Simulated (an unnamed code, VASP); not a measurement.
MgO in VASP and in the unnamed code

```
Mg O
1.0
     0.00000    2.08035    2.08035
     2.08035    0.00000    2.08035
     2.08035    2.08035    0.00000
Mg O
1 1
Direct
  0.00000 0.00000 0.00000
  0.50000 0.50000 0.50000
```

Alike in both runs: functional LDA; k mesh 8 × 8 × 8; occupations gaussian, width 0.02 eV; no spin polarisation.

The unnamed code relaxed the structure, and its values are those at the end. VASP's run is a single point on that final structure, the one shown.

|  | VASP | unnamed code |
| --- | --- | --- |
| version | VASP 6.6.1 | unnamed code |
| potentials or method | VASP PAW LDA potentials, release 64 (Mg, O), cutoff 520 eV | scalar-relativistic, plane waves, PAW |
| valence electrons in the cell | 8 | 16 |

```tsv
	VASP	unnamed code	unnamed code less VASP
gap on the k mesh at the Fermi level (eV)	5.02	5.03	+0.005
least direct gap on the mesh (eV)	5.02	5.03	+0.005
pressure (GPa)	-1.9	0.0	+1.86
```

LDA's correlation is that of Perdew and Zunger in VASP and of Perdew and Wang (1992) in the unnamed code. VASP's potentials hold 8 valence electrons a cell and the unnamed code's 16, so a difference there can come from the potentials and not from the codes.

How long it took:

- unnamed code: 1.7 s of wall time on 2 threads of an Intel Xeon at 2.3 GHz, started by `dft run input.yaml --threads 2 --pin off --max-ram 6144MiB --backend cpu --events-out ev --progress --plain --runs-dir out`.

Each time is that of a single run on a shared host, so it is rough. The unnamed code's time covers its whole relaxation, of 4 steps. The unnamed code was a development build. These times show the scale of the cost.
